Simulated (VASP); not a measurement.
# Al2TlGa2B5Sb10 (P1) in VASP: relaxation of cell and atoms with PBE

Aim: the relaxation of cell and atoms of Al2TlGa2B5Sb10 with PBE.

All numbers are computed with VASP 6.6.1; they aren't measurements. Logs are shortened: lines on timing, memory, paths and dates and some standing lists are left out, and cuts for length are marked.

### 1 The cell of the first run

The typed cell holds 20 atoms: a = 6.904 Å, b = 6.904 Å, c = 10.546 Å, α = 83.74°, β = 70.89°, γ = 70.53°.

### 2 Relaxation of cell and atoms, PBE

The input, INCAR:

```
SYSTEM = Al2TlGa2B5Sb10
ALGO = Normal ; EDIFF = 1E-7
EDIFFG = -0.04 ; ENCUT = 560
GGA = PE ; GGA_COMPAT = .FALSE.
IBRION = 2 ; ISIF = 3
ISMEAR = 0 ; ISYM = -1
LASPH = .TRUE. ; LCHARG = .FALSE.
LREAL = Auto ; LWAVE = .FALSE.
NELM = 120 ; NELMIN = 4
NSW = 70 ; PREC = Accurate
SIGMA = 0.1
```

The input, KPOINTS:

```
explicit points
4
Reciprocal
  0.25000000   0.25000000   0.25000000 2
  0.25000000   0.25000000   0.75000000 2
  0.25000000   0.75000000   0.25000000 2
  0.25000000   0.75000000   0.75000000 2
```

The input, POSCAR:

```
Al2TlGa2B5Sb10
1.0
    2.8186240100      2.8186240100      5.6372480200
   -2.8186240100     -2.8186240100      5.6372480200
    8.4558720300     -5.6372480200      2.8186240100
B Al Ga Sb Tl
5 2 2 10 1
Direct
    0.5972040338      0.0037521054      0.8001298434
    0.2994235467      0.5024260905      0.4007299381
    0.7942382886      0.0040722450      0.4025591075
    0.6941599977      0.5058143688      0.6001037889
    0.5050667406      0.4966300614      0.9988956915
    0.9998768492      0.0026321099      0.0013786762
    0.8992999767      0.5056915668      0.2000527167
    0.1968025380      0.0011591626      0.5991226382
    0.4019455339      0.9975235673      0.1990785933
    0.5701937308      0.8734963475      0.6009068072
    0.4705445350      0.3775252692      0.8012169767
    0.9788771181      0.8723186313      0.8004361175
    0.3736362186      0.8725423562      0.0019298615
    0.7741478732      0.8755129647      0.1995444808
    0.6755614959      0.3732252628      0.4011579093
    0.1747793287      0.8758268189      0.3993631174
    0.0736853357      0.3753116743      0.5995938106
    0.8810672716      0.3697149205      0.9986549979
    0.2768001031      0.3713946752      0.1985497442
    0.1039410361      0.5003192959      0.8031692583
```

Potentials or basis: VASP PAW PBE potentials, release 64 (B, Al, Ga_d, Sb, Tl_d).

Command:

```bash
cat potpaw_PBE.64/B/POTCAR potpaw_PBE.64/Al/POTCAR potpaw_PBE.64/Ga_d/POTCAR potpaw_PBE.64/Sb/POTCAR potpaw_PBE.64/Tl_d/POTCAR > POTCAR
mpirun -np 1 vasp_std > vasp.out
```

OUTCAR:

```text
SYSTEM = Al2TlGa2B5Sb10
   EDIFF = 1E-7
   EDIFFG = -0.04
   ENCUT = 560
   GGA = PE
   IBRION = 2
   ISIF = 3
   ISMEAR = 0
   ISYM = -1
   LASPH = .TRUE.
   LREAL = Auto
   NELM = 120
   NELMIN = 4
   NSW = 70
   PREC = Accurate

 ion  position               nearest neighbor table
   1  0.597  0.004  0.800-  11 2.43  10 2.46  13 2.47  12 2.49
   2  0.299  0.502  0.401-  16 2.43  17 2.44  15 2.45  19 2.47
   3  0.794  0.004  0.403-  15 2.40  10 2.45  14 2.47  16 2.47
   4  0.694  0.506  0.600-  10 2.39  15 2.44  11 2.45  17 2.47
   5  0.505  0.497  0.999-  11 2.43  18 2.45  13 2.45  19 2.45
   6  1.000  0.003  0.001-  18 2.39  13 2.44  14 2.44  12 2.45
[... 12 lines left out ...]
  19  0.277  0.371  0.199-   9 2.43   5 2.45   7 2.45   2 2.47
  20  0.104  0.500  0.803-  11 2.38  12 2.42  18 2.42  17 2.49

IMPORTANT INFORMATION: All symmetrisations will be switched off!
NOSYMM: (Re-)initialisation of all symmetry stuff for point group C_1.

----------------------------------------------------------------------------------------

                                     Primitive cell

  volume of cell :     447.8591

  direct lattice vectors                    reciprocal lattice vectors
     2.818624010  2.818624010  5.637248020     0.053217456  0.124174065  0.088695760
    -2.818624010 -2.818624010  5.637248020    -0.088695760 -0.088695760  0.088695760
     8.455872030 -5.637248020  2.818624010     0.070956608 -0.070956608  0.000000000

  length of vectors
     6.904190601  6.904190601 10.546325348     0.161611367  0.153625564  0.100347798

  position of ions in fractional coordinates (direct lattice)
     0.597204034  0.003752105  0.800129843
     0.299423547  0.502426091  0.400729938
     0.794238289  0.004072245  0.402559107
     0.694159998  0.505814369  0.600103789
     0.505066741  0.496630061  0.998895692
     0.999876849  0.002632110  0.001378676
[... 12 lines left out ...]
     0.276800103  0.371394675  0.198549744
     0.103941036  0.500319296  0.803169258

  ion indices of the primitive-cell ions
   primitive index   ion index
                 1           1
                 2           2
                 3           3
                 4           4
                 5           5
                 6           6
[... 12 lines left out ...]
                19          19
                20          20

----------------------------------------------------------------------------------------

 KPOINTS: explicit points

Read explicit list of k-points.

 Found      4 k-points:

 Following reciprocal coordinates:
            Coordinates               Weight
  0.250000  0.250000  0.250000      0.250000
  0.250000  0.250000  0.750000      0.250000
  0.250000  0.750000  0.250000      0.250000
  0.250000  0.750000  0.750000      0.250000
   k-points           NKPTS =      4   k-points in BZ     NKDIM =      4   number of bands    NBANDS=     66
   number of dos      NEDOS =    301   number of ions     NIONS =     20
   total plane-waves  NPLWV = 244944
   dimension x,y,z NGX =    54 NGY =   54 NGZ =   84
   dimension x,y,z NGXF=   108 NGYF=  108 NGZF=  168
   ions per type =               5   2   2  10   1
   NGX,Y,Z   is equivalent  to a cutoff of  13.00, 13.00, 13.24 a.u.
   NGXF,Y,Z  is equivalent  to a cutoff of  26.01, 26.01, 26.48 a.u.
 SYSTEM =  Al2TlGa2B5Sb10
   PREC   = accura    normal or accurate (medium, high low for compatibility)
   ISTART =      0    job   : 0-new  1-cont  2-samecut
   ICHARG =      2    charge: 1-file 2-atom 10-const
   ISPIN  =      1    spin polarized calculation?
   LNONCOLLINEAR =      F non collinear calculations
   LSORBIT =      F    spin-orbit coupling
   LASPH  =      T    aspherical Exc in radial PAW
   ENCUT  =  560.0 eV  41.16 Ry    6.42 a.u.  13.32 13.32 20.35*2*pi/ulx,y,z
   NELM   =    120;   NELMIN=  4; NELMDL= -5     # of ELM steps
   EDIFF  = 0.1E-06   stopping-criterion for ELM
   LREAL  =      T    real-space projection
   EDIFFG = -.4E-01   stopping-criterion for IOM
   NSW    =     70    number of steps for IOM
   IBRION =      2    ionic relax: 0-MD 1-quasi-New 2-CG
   NFREE  =      1    steps in history (QN), initial steepest desc. (CG)
   ISIF   =      3    stress and relaxation
   ISYM   =     -1    0-nonsym 1-usesym 2-fastsym
   POTIM  = 0.5000    time-step for ionic-motion
   TEBEG  =    0.0;   TEEND  =   0.0 temperature during run
   PSTRESS=    0.0 pullay stress
   NELECT =     110.0000    total number of electrons
   NUPDOWN=      -1.0000    fix difference up-down
   EMIN   =  10.00;   EMAX   =-10.00  energy-range for DOS
   EFERMI =   0.00;   METHOD = LEGACY
   ISMEAR =     0;   SIGMA  =   0.10  broadening in eV -4-tet -1-fermi 0-gaus
   EFERMI_NEDOS =   21; number of points for ismear=-14 and -15
   IALGO  =     38    algorithm
   IMIX   =      4    mixing-type and parameters
     AMIX     =   0.40;   BMIX     =  1.00
     AMIX_MAG =   1.60;   BMIX_MAG =  1.00
  volume/ion in A,a.u.               =      22.39       151.12
  Fermi-wavevector in a.u.,A,eV,Ry     =   1.025239  1.937421 14.301296  1.051116
  Thomas-Fermi vector in A             =   2.159069
   LORBIT       =      0    0 simple, 1 ext, 2 COOP (PROOUT), +10 PAW based schemes
   GGA     = PE    functional components
   LHFCALC =     F    Hartree Fock is set to
   AEXX    =    0.0000 exact exchange contribution
   IVDW    =     0    specifies the selected vdW correction
   LEPSILON=     F    determine dielectric tensor
   LRPA    =     F    only Hartree local field effects (RPA)
 conjugate gradient relaxation of ions
 non-spin polarized calculation
 Gauss-broadening in eV      SIGMA  =   0.10
  energy-cutoff  :      560.00
  volume of cell :      447.86
 maximum number of plane-waves:     13495
 NGX is ok and might be reduce to    54

--------------------------------------- Ionic step        1  -------------------------------------------

 number of electron     109.9999998 magnetization

 Free energy of the ion-electron system (eV)
  ---------------------------------------------------
  ext. energy  EPLUGINS =         0.00000000
  ---------------------------------------------------
  free energy    TOTEN  =       -76.77777755 eV

  energy without entropy =      -76.77777755  energy(sigma->0) =      -76.77777755

------------------------ aborting loop because EDIFF is reached ----------------------------------------

  FORCE on cell =-STRESS in cart. coord.  units (eV):
  Direction    XX          YY          ZZ          XY          YZ          ZX
  --------------------------------------------------------------------------------------
  -------------------------------------------------------------------------------------
  Total       34.5140609     33.8210918     32.9072120      5.3803879      0.6471116     -1.4515489
  in kB      123.4710684    120.9920314    117.7227056     19.2478726      2.3149858     -5.1927908
  external PRESSURE =     120.7286018 kB  Pullay stress =       0.0000000 kB
[... 39 lines left out ...]
  energy  without entropy=      -76.7777775491  energy(sigma->0) =      -76.77777755

--------------------------------------- Ionic step        2  -------------------------------------------

 number of electron     109.9999992 magnetization

 E-fermi :   4.3907     XC(G=0):  -8.6800

 val. band max:        3.9796885300   @ k =   0.2500   0.2500   0.7500
 cond. band min:       4.8016642663   @ k =   0.2500   0.2500   0.7500
 fundamental gap:      0.8219757363
 Fermi energy:         4.3906809583

 k-point     1 :       0.2500    0.2500    0.2500
  band No.  band energies     occupation
      1     -10.5760      2.00000
      2     -10.5702      2.00000
      3     -10.5631      2.00000
      4     -10.5337      2.00000
      5     -10.5315      2.00000
      6     -10.5270      2.00000
[... 366 lines left out ...]
  FREE ENERGIE OF THE ION-ELECTRON SYSTEM (eV)
  ---------------------------------------------------
  free  energy   TOTEN  =       -82.6521071569 eV

  energy  without entropy=      -82.6521071569  energy(sigma->0) =      -82.65210716

[... ionic steps 4 to 21 ...]

--------------------------------------- Ionic step       22  -------------------------------------------

 number of electron     110.0000006 magnetization

------------------------ aborting loop because EDIFF is reached ----------------------------------------

  FORCE on cell =-STRESS in cart. coord.  units (eV):
  Direction    XX          YY          ZZ          XY          YZ          ZX
  --------------------------------------------------------------------------------------
  -------------------------------------------------------------------------------------
  Total        0.1247962      0.0639174      0.0564714     -0.0580780     -0.0749504      0.0321770
  in kB        0.4112720      0.2106429      0.1861042     -0.1913988     -0.2470026      0.1060408
  external PRESSURE =       0.2693397 kB  Pullay stress =       0.0000000 kB
[... 93 lines left out ...]
  energy  without entropy=      -84.7887582991  energy(sigma->0) =      -84.78875830

--------------------------------------- Ionic step       24  -------------------------------------------

 number of electron     110.0000009 magnetization

 Free energy of the ion-electron system (eV)
  ---------------------------------------------------
  ext. energy  EPLUGINS =         0.00000000
  ---------------------------------------------------
  free energy    TOTEN  =       -84.79015444 eV

  energy without entropy =      -84.79015444  energy(sigma->0) =      -84.79015444

 E-fermi :   5.9195     XC(G=0):  -9.3302

 val. band max:        5.4367775282   @ k =   0.2500   0.2500   0.7500
 cond. band min:       6.3715277079   @ k =   0.2500   0.2500   0.2500
 fundamental gap:      0.9347501797
 Fermi energy:         5.9195109685

 k-point     1 :       0.2500    0.2500    0.2500
  band No.  band energies     occupation
      1      -9.1590      2.00000
      2      -9.1501      2.00000
      3      -9.1449      2.00000
      4      -9.1268      2.00000
      5      -9.1220      2.00000
      6      -9.1066      2.00000
[... 312 lines left out ...]
  FREE ENERGIE OF THE ION-ELECTRON SYSTEM (eV)
  ---------------------------------------------------
  free  energy   TOTEN  =       -84.7901544434 eV

  energy  without entropy=      -84.7901544434  energy(sigma->0) =      -84.79015444

 reached required accuracy - stopping structural energy minimisation
```

It took 39 min on 1 thread of Intel Xeon 6975P-C (Granite Rapids), shared host; peak memory 0.65 GiB.

Results:

```yaml
Free_energy: -84.7902 eV
Relaxed_volume: 24.33 Å³/atom
Relaxed_cell: a = 7.126 Å, b = 7.025 Å, c = 10.840 Å, α = 84.01°, β = 70.81°, γ = 71.72°
Space_group_after_relaxing_to_0.1_Å: P1 (No. 1)
Energy_gained_by_relaxing: 400.6 meV/atom
Ionic_steps: 24
Pressure_after_relaxing: 0.0 GPa
Largest_force_after_relaxing: 0.038 eV/Å
Band_gap_on_the_k_mesh: 0.93 eV (least direct gap 0.96 eV)
```

Forces on the atoms (eV/Å):
```
B   -0.012  0.010  0.008
B   -0.003  0.007 -0.001
B    0.000 -0.004  0.000
B   -0.002  0.020  0.008
B   -0.020  0.012  0.021
Al  -0.003  0.004  0.003
Al  -0.035  0.003 -0.007
Ga  -0.002 -0.016  0.000
Ga   0.020 -0.002  0.000
Sb   0.001 -0.014 -0.006
Sb  -0.002  0.005 -0.008
Sb   0.018 -0.002 -0.013
Sb  -0.001 -0.013 -0.012
Sb   0.008 -0.015  0.024
Sb  -0.010 -0.013 -0.007
Sb   0.032 -0.021 -0.002
Sb   0.016  0.007  0.007
Sb   0.005  0.016 -0.014
Sb   0.006 -0.001  0.011
Tl  -0.017  0.016 -0.013
```

Step by step:
```csv
step,energy change (eV),largest force (eV/Å),pressure (GPa),volume (Å³)
1,0.0000,7.7460,12.07,447.86
2,-5.2146,1.3681,-6.05,566.29
3,-5.8743,2.0638,-3.14,528.57
4,-7.1648,1.1036,-1.37,504.48
5,-7.4644,0.7989,0.62,487.04
6,-7.6839,0.7904,0.26,487.96
7,-7.7043,0.7923,0.18,488.33
8,-7.8355,0.3193,-0.36,491.08
9,-7.8555,0.3805,-0.63,492.68
10,-7.9322,0.3411,0.25,485.29
11,-7.9379,0.3397,0.60,482.62
12,-7.9788,0.2088,-0.03,487.07
13,-7.9794,0.2361,-0.11,487.69
14,-7.9951,0.1331,-0.08,487.49
15,-7.9962,0.1574,-0.07,487.41
16,-8.0026,0.1068,0.09,486.14
17,-8.0026,0.1083,0.09,486.10
18,-8.0067,0.0740,-0.06,487.03
19,-8.0070,0.0735,-0.11,487.32
20,-8.0090,0.0579,0.06,485.98
21,-8.0090,0.0578,0.06,485.99
22,-8.0107,0.0493,0.03,486.16
23,-8.0110,0.0584,0.01,486.26
24,-8.0124,0.0383,-0.03,486.62
```

Final structure:
```
B Al Ga Sb Tl
1.0
     2.96150    2.96178    5.76544
    -2.89668   -2.90364    5.70322
     8.71544   -5.76210    2.88692
B Al Ga Sb Tl
5 2 2 10 1
Direct
  0.61223 0.99781 0.79281
  0.29504 0.50392 0.38432
  0.78688 0.99772 0.42636
  0.69706 0.49933 0.60246
  0.51182 0.50290 0.98904
  0.99289 0.00012 0.01721
  0.88862 0.49909 0.22598
  0.20901 0.99470 0.59249
  0.39986 0.00385 0.19309
  0.59822 0.86364 0.60870
  0.52669 0.35802 0.79787
  0.94334 0.90312 0.80366
  0.41163 0.85856 0.97216
  0.75880 0.89051 0.24328
  0.63822 0.36261 0.43291
  0.15340 0.85695 0.39503
  0.06237 0.38322 0.55016
  0.83666 0.39406 0.01499
  0.30042 0.40189 0.18442
  0.11811 0.48485 0.77964
```

Caveat: spin-orbit coupling is left out, which moves the levels of the heavy elements; a shifted mesh leaves out Γ, where band edges can lie.
